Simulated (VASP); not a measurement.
# TaC (Fm-3m) in VASP: relaxation of the atoms with PBE

Aim: the relaxation of the atoms of TaC with PBE.

Program: VASP 6.6.1. These are calculated values, not measurements. Logs are shortened: lines on timing, memory, paths and dates and some standing lists are left out, and cuts for length are marked.

## (1) The cell of the first run

Symmetry: Fm-3m, No. 225, cubic system. The conventional cell has a = 4.398 Å, b = 4.398 Å, c = 4.398 Å, α = 90.00°, β = 90.00°, γ = 90.00°. Within 2.9 Å of Ta (site symmetry m-3m) lie 6 C at 2.20 Å. C (site symmetry m-3m) has 6 Ta at 2.20 Å within 2.9 Å.

## (2) Relaxation of the atoms, PBE, collinear spin (10.64 Å³/atom)

INCAR

```
SYSTEM = TaC
PREC = Accurate ; ENCUT = 520
EDIFF = 1E-7 ; ISMEAR = -1
SIGMA = 0.05 ; LREAL = .False.
LASPH = .True. ; NELM = 200
ALGO = Normal ; ISIF = 2
LWAVE = .False. ; LCHARG = .False.
ISPIN = 2 ; MAGMOM = 1 0
LORBIT = 11 ; LMAXMIX = 4
GGA = PE ; IBRION = 2
NSW = 80 ; EDIFFG = -0.02
GGA_COMPAT = .False. ; NELMIN = 4
KPAR = 4
```

KPOINTS

```
regular mesh
0
Gamma
  18 18 18
  0 0 0
```

POSCAR

```
TaC
1.0
    0.0000000000      2.1991708141      2.1991708141
    2.1991708141      0.0000000000      2.1991708141
    2.1991708141      2.1991708141      0.0000000000
Ta C
1 1
Direct
    0.0000000000      0.0000000000      0.0000000000
    0.5000000000      0.5000000000      0.5000000000
```

Potentials or basis: VASP PAW PBE potentials, release 64 (Ta_pv, C).

Launch:

```sh
cat potpaw_PBE.64/Ta_pv/POTCAR potpaw_PBE.64/C/POTCAR > POTCAR
mpirun -np 4 vasp_std > vasp.out
```

OUTCAR:

```text
SYSTEM = TaC
   PREC = Accurate
   ENCUT = 520
   EDIFF = 1E-7
   ISMEAR = -1
   LREAL = .False.
   LASPH = .True.
   NELM = 200
   ISIF = 2
   ISPIN = 2
   LORBIT = 11
   GGA = PE
   IBRION = 2
   NSW = 80
   EDIFFG = -0.02
   NELMIN = 4

 ion  position               nearest neighbor table
   1  0.000  0.000  0.000-   2 2.20   2 2.20   2 2.20   2 2.20   2 2.20   2 2.20
   2  0.500  0.500  0.500-   1 2.20   1 2.20   1 2.20   1 2.20   1 2.20   1 2.20

  LATTYP: Found a face centered cubic cell.
 ALAT       =     4.3983416282

  Lattice vectors:

 A1 = (   0.0000000000,   2.1991708141,   2.1991708141)
 A2 = (   2.1991708141,   0.0000000000,   2.1991708141)
 A3 = (   2.1991708141,   2.1991708141,   0.0000000000)

Analysis of symmetry for initial positions (statically):
=====================================================================
 Subroutine PRICEL returns:
 Original cell was already a primitive cell.

 Routine SETGRP: Setting up the symmetry group for a
 face centered cubic supercell.

 Subroutine GETGRP returns: Found 48 space group operations
 (whereof 48 operations were pure point group operations)
 out of a pool of 48 trial point group operations.

The static configuration has the point symmetry O_h .

Analysis of symmetry for dynamics (positions and initial velocities):
=====================================================================
 Subroutine PRICEL returns:
 Original cell was already a primitive cell.

 Routine SETGRP: Setting up the symmetry group for a
 face centered cubic supercell.

 Subroutine GETGRP returns: Found 48 space group operations
 (whereof 48 operations were pure point group operations)
 out of a pool of 48 trial point group operations.

The dynamic configuration has the point symmetry O_h .

Analysis of structural, dynamic, and magnetic symmetry:
=====================================================================
 Subroutine PRICEL returns:
 Original cell was already a primitive cell.

 Routine SETGRP: Setting up the symmetry group for a
 face centered cubic supercell.

 Subroutine GETGRP returns: Found 48 space group operations
 (whereof 48 operations were pure point group operations)
 out of a pool of 48 trial point group operations.

The overall configuration has the point symmetry O_h .

 Subroutine INISYM returns: Found 48 space group operations
 (whereof 48 operations are pure point group operations),
 and found     1 'primitive' translations

----------------------------------------------------------------------------------------

                                     Primitive cell

  volume of cell :      21.2719

  direct lattice vectors                    reciprocal lattice vectors
     0.000000000  2.199170814  2.199170814    -0.227358419  0.227358419  0.227358419
     2.199170814  0.000000000  2.199170814     0.227358419 -0.227358419  0.227358419
     2.199170814  2.199170814  0.000000000     0.227358419  0.227358419 -0.227358419

  length of vectors
     3.110097191  3.110097191  3.110097191     0.393796334  0.393796334  0.393796334

  position of ions in fractional coordinates (direct lattice)
     0.000000000  0.000000000  0.000000000
     0.500000000  0.500000000  0.500000000

  ion indices of the primitive-cell ions
   primitive index   ion index
                 1           1
                 2           2

----------------------------------------------------------------------------------------

 KPOINTS: regular mesh

Automatic generation of k-mesh.
 Grid dimensions read from file:
 generate k-points for:   18   18   18

 Generating k-lattice:

  Cartesian coordinates                     Fractional coordinates (reciprocal lattice)
    -0.012631023  0.012631023  0.012631023     0.055555556  0.000000000  0.000000000
     0.012631023 -0.012631023  0.012631023     0.000000000  0.055555556  0.000000000
     0.012631023  0.012631023 -0.012631023     0.000000000  0.000000000  0.055555556

  Length of vectors
     0.021877574  0.021877574  0.021877574

  Shift w.r.t. Gamma in fractional coordinates (k-lattice)
     0.000000000  0.000000000  0.000000000

 Subroutine IBZKPT returns following result:
 ===========================================

 Found    195 irreducible k-points:

 Following reciprocal coordinates:
            Coordinates               Weight
  0.000000  0.000000  0.000000      1.000000
  0.055556  0.000000  0.000000      8.000000
  0.111111  0.000000  0.000000      8.000000
  0.166667  0.000000  0.000000      8.000000
  0.222222  0.000000  0.000000      8.000000
  0.277778  0.000000  0.000000      8.000000
[... 16 lines left out ...]
 -0.277778  0.055556  0.000000     24.000000
 -0.222222  0.055556  0.000000     24.000000
 [... further k-points ...]
   k-points           NKPTS =    195   k-points in BZ     NKDIM =    195   number of bands    NBANDS=     12
   number of dos      NEDOS =    301   number of ions     NIONS =      2
   total plane-waves  NPLWV =  13824
   dimension x,y,z NGX =    24 NGY =   24 NGZ =   24
   dimension x,y,z NGXF=    48 NGYF=   48 NGZF=   48
   ions per type =               1   1
   NGX,Y,Z   is equivalent  to a cutoff of  12.83, 12.83, 12.83 a.u.
   NGXF,Y,Z  is equivalent  to a cutoff of  25.66, 25.66, 25.66 a.u.
 SYSTEM =  TaC
   PREC   = accura    normal or accurate (medium, high low for compatibility)
   ISTART =      0    job   : 0-new  1-cont  2-samecut
   ICHARG =      2    charge: 1-file 2-atom 10-const
   ISPIN  =      2    spin polarized calculation?
   LNONCOLLINEAR =      F non collinear calculations
   LSORBIT =      F    spin-orbit coupling
   LASPH  =      T    aspherical Exc in radial PAW
   ENCUT  =  520.0 eV  38.22 Ry    6.18 a.u.   5.78  5.78  5.78*2*pi/ulx,y,z
   NELM   =    200;   NELMIN=  4; NELMDL= -5     # of ELM steps
   EDIFF  = 0.1E-06   stopping-criterion for ELM
   LREAL  =      F    real-space projection
   EDIFFG = -.2E-01   stopping-criterion for IOM
   NSW    =     80    number of steps for IOM
   IBRION =      2    ionic relax: 0-MD 1-quasi-New 2-CG
   NFREE  =      1    steps in history (QN), initial steepest desc. (CG)
   ISIF   =      2    stress and relaxation
   ISYM   =      2    0-nonsym 1-usesym 2-fastsym
   POTIM  = 0.5000    time-step for ionic-motion
   TEBEG  =    0.0;   TEEND  =   0.0 temperature during run
   PSTRESS=    0.0 pullay stress
   NELECT =      15.0000    total number of electrons
   NUPDOWN=      -1.0000    fix difference up-down
   EMIN   =  10.00;   EMAX   =-10.00  energy-range for DOS
   EFERMI =   0.00;   METHOD = LEGACY
   ISMEAR =    -1;   SIGMA  =   0.05  broadening in eV -4-tet -1-fermi 0-gaus
   EFERMI_NEDOS =   21; number of points for ismear=-14 and -15
   IALGO  =     38    algorithm
   IMIX   =      4    mixing-type and parameters
     AMIX     =   0.40;   BMIX     =  1.00
     AMIX_MAG =   1.60;   BMIX_MAG =  1.00
  volume/ion in A,a.u.               =      10.64        71.78
  Fermi-wavevector in a.u.,A,eV,Ry     =   1.457146  2.753606 28.888888  2.123273
  Thomas-Fermi vector in A             =   2.573981
   LORBIT       =     11    0 simple, 1 ext, 2 COOP (PROOUT), +10 PAW based schemes
   GGA     = PE    functional components
   LHFCALC =     F    Hartree Fock is set to
   AEXX    =    0.0000 exact exchange contribution
   IVDW    =     0    specifies the selected vdW correction
   LEPSILON=     F    determine dielectric tensor
   LRPA    =     F    only Hartree local field effects (RPA)
 conjugate gradient relaxation of ions
 spin polarized calculation
  energy-cutoff  :      520.00
  volume of cell :       21.27
 maximum number of plane-waves:       588
   NGX = 11   NGY = 11   NGZ = 11

 number of electron      15.0000003 magnetization      -0.0010356

 number of electron      15.0000003 magnetization       0.0000074

 Free energy of the ion-electron system (eV)
  ---------------------------------------------------
  ext. energy  EPLUGINS =         0.00000000
  ---------------------------------------------------
  free energy    TOTEN  =       -22.13135244 eV

  energy without entropy =      -22.12407029  energy(sigma->0) =      -22.12771137

 E-fermi :   8.7785     XC(G=0): -13.4070

 val. band max:        8.7776399716   @ k =   0.4444   0.2222   0.1111
 cond. band min:       8.7881574318   @ k =  -0.2222   0.0556   0.0000
 fundamental gap:      0.0105174602
 Fermi energy:         8.7784652634

 spin component 1

 k-point     1 :       0.0000    0.0000    0.0000
  band No.  band energies     occupation
      1     -26.1608      1.00000
      2     -26.1608      1.00000
      3     -26.1608      1.00000
      4      -6.2979      1.00000
      5       7.3858      1.00000
      6       7.3858      1.00000
      7       7.3858      1.00000
      8       8.2893      0.99994
      9       8.2893      0.99994
     10       8.2893      0.99994
     11       9.4910      0.00000
     12       9.4910      0.00000

 k-point     2 :       0.0556    0.0000    0.0000
  band No.  band energies     occupation
      1     -26.1875      1.00000
      2     -26.1634      1.00000
      3     -26.1634      1.00000
      4      -6.2051      1.00000
      5       6.8735      1.00000
      6       7.1980      1.00000
      7       7.1980      1.00000
      8       7.9308      1.00000
      9       7.9308      1.00000
     10       8.6143      0.96387
     11      10.2200      0.00000
     12      10.2200      0.00000
[... 301 lines left out ...]
 k-point    23 :      -0.2778    0.0556    0.0000
  band No.  band energies     occupation
      1     -26.7024      1.00000
      2     -26.2460      1.00000
      3     -26.2060      1.00000
      4      -3.9699      1.00000
      5       2.5164      1.00000
      6       3.9140      1.00000
      7       4.2073      1.00000
      8       9.4587      0.00000
      9       9.9080      0.00000
     10      10.7530      0.00000
     11      15.1179      0.00000
     12      16.7166      0.00000

 k-point    24 :      -0.2222    0.0556    0.0000
  band No.  band energies     occupation
      1     -26.5657      1.00000
      2     -26.2307      1.00000
      3     -26.1906      1.00000
      4      -4.6561      1.00000
      5       3.4840      1.00000
      6       4.4498      1.00000
      7       4.7649      1.00000
      8       8.7882      0.45167
      9       9.4446      0.00000
     10      10.1645      0.00000
     11      13.7983      0.00000
     12      15.3852      0.00000

 [... further k-points ...]

 spin component 2

 k-point     1 :       0.0000    0.0000    0.0000
  band No.  band energies     occupation
      1     -26.1609      1.00000
      2     -26.1609      1.00000
      3     -26.1609      1.00000
      4      -6.2979      1.00000
      5       7.3858      1.00000
      6       7.3858      1.00000
      7       7.3858      1.00000
      8       8.2893      0.99994
      9       8.2893      0.99994
     10       8.2893      0.99994
     11       9.4909      0.00000
     12       9.4909      0.00000

 k-point     2 :       0.0556    0.0000    0.0000
  band No.  band energies     occupation
      1     -26.1876      1.00000
      2     -26.1635      1.00000
      3     -26.1635      1.00000
      4      -6.2051      1.00000
      5       6.8735      1.00000
      6       7.1980      1.00000
      7       7.1980      1.00000
      8       7.9308      1.00000
      9       7.9308      1.00000
     10       8.6143      0.96387
     11      10.2200      0.00000
     12      10.2200      0.00000
[... 301 lines left out ...]
 k-point    23 :      -0.2778    0.0556    0.0000
  band No.  band energies     occupation
      1     -26.7025      1.00000
      2     -26.2461      1.00000
      3     -26.2061      1.00000
      4      -3.9699      1.00000
      5       2.5164      1.00000
      6       3.9140      1.00000
      7       4.2073      1.00000
      8       9.4587      0.00000
      9       9.9080      0.00000
     10      10.7530      0.00000
     11      15.1179      0.00000
     12      16.7166      0.00000

 k-point    24 :      -0.2222    0.0556    0.0000
  band No.  band energies     occupation
      1     -26.5658      1.00000
      2     -26.2307      1.00000
      3     -26.1906      1.00000
      4      -4.6561      1.00000
      5       3.4840      1.00000
      6       4.4498      1.00000
      7       4.7649      1.00000
      8       8.7882      0.45169
      9       9.4446      0.00000
     10      10.1645      0.00000
     11      13.7983      0.00000
     12      15.3852      0.00000

 [... further k-points ...]

------------------------ aborting loop because EDIFF is reached ----------------------------------------

  FORCE on cell =-STRESS in cart. coord.  units (eV):
  Direction    XX          YY          ZZ          XY          YZ          ZX
  --------------------------------------------------------------------------------------
  -------------------------------------------------------------------------------------
  Total        2.6315436      2.6315436      2.6315436     -0.0000000      0.0000000      0.0000000
  in kB      198.2048462    198.2048462    198.2048462     -0.0000000      0.0000000      0.0000000
  external PRESSURE =     198.2048462 kB  Pullay stress =       0.0000000 kB

 VOLUME and BASIS-vectors are now :
 -----------------------------------------------------------------------------
  energy-cutoff  :      520.00
  volume of cell :       21.27
      direct lattice vectors                 reciprocal lattice vectors
     0.000000000  2.199170814  2.199170814    -0.227358419  0.227358419  0.227358419
     2.199170814  0.000000000  2.199170814     0.227358419 -0.227358419  0.227358419
     2.199170814  2.199170814  0.000000000     0.227358419  0.227358419 -0.227358419

 POSITION                                       TOTAL-FORCE (eV/Angst)
 -----------------------------------------------------------------------------------
      0.00000      0.00000      0.00000         0.000000      0.000000     -0.000000
      2.19917      2.19917      2.19917         0.000000      0.000000      0.000000
 -----------------------------------------------------------------------------------
    total drift:                                0.000000     -0.000000     -0.000000

  FREE ENERGIE OF THE ION-ELECTRON SYSTEM (eV)
  ---------------------------------------------------
  free  energy   TOTEN  =       -22.1313524438 eV

  energy  without entropy=      -22.1240702884  energy(sigma->0) =      -22.12771137

 reached required accuracy - stopping structural energy minimisation

 total charge

# of ion       s       p       d       tot
------------------------------------------
    1        0.312   6.298   2.448   9.058
    2        0.871   1.615   0.000   2.487
--------------------------------------------------
tot          1.184   7.913   2.448  11.545

 magnetization (x)

# of ion       s       p       d       tot
------------------------------------------
    1       -0.000   0.000  -0.000  -0.000
    2        0.000   0.000   0.000   0.000
--------------------------------------------------
tot          0.000   0.000  -0.000   0.000
```

Run time: 17 s. Hardware: 4 MPI ranks of Intel Xeon Platinum 8375C at 2.90GHz (Ice Lake), shared host; peak memory 0.2 GiB.

Results:

| Property | Result |
| --- | --- |
| Free energy | -22.1314 eV |
| Pressure after relaxing | 19.8 GPa |
| Net moment | 0.00 μB per cell |
| Valence electrons inside the program's atomic spheres | Ta 9.06; C 2.49 |

Final structure:
```
Ta C
1.0
     0.00000    2.19917    2.19917
     2.19917    0.00000    2.19917
     2.19917    2.19917    0.00000
Ta C
1 1
Direct
  0.00000 0.00000 0.00000
  0.50000 0.50000 0.50000
```

Levels at points of the mesh, in eV from the Fermi level:
Spin up:
```csv
k point,band 5,band 6,band 7,band 8,band 9,band 10,band 11,band 12
"(0.00, 0.00, 0.00)",-1.39,-1.39,-1.39,-0.49,-0.49,-0.49,0.71,0.71
"(0.50, 0.00, 0.00)",-8.99,-5.69,-5.69,2.90,2.90,3.94,5.55,10.46
"(0.50, 0.50, 0.00)",-4.77,-4.62,-1.76,-1.76,2.79,4.36,4.36,7.36
```
Spin down:
| k point | band 5 | band 6 | band 7 | band 8 | band 9 | band 10 | band 11 | band 12 |
| --- | --- | --- | --- | --- | --- | --- | --- | --- |
| (0.00, 0.00, 0.00) | -1.39 | -1.39 | -1.39 | -0.49 | -0.49 | -0.49 | 0.71 | 0.71 |
| (0.50, 0.00, 0.00) | -8.99 | -5.69 | -5.69 | 2.90 | 2.90 | 3.94 | 5.55 | 10.46 |
| (0.50, 0.50, 0.00) | -4.77 | -4.62 | -1.76 | -1.76 | 2.79 | 4.36 | 4.36 | 7.36 |

Caveat: the relaxation stopped at its first step, so nothing moved; spin-orbit coupling is left out, which moves the levels of the heavy elements.
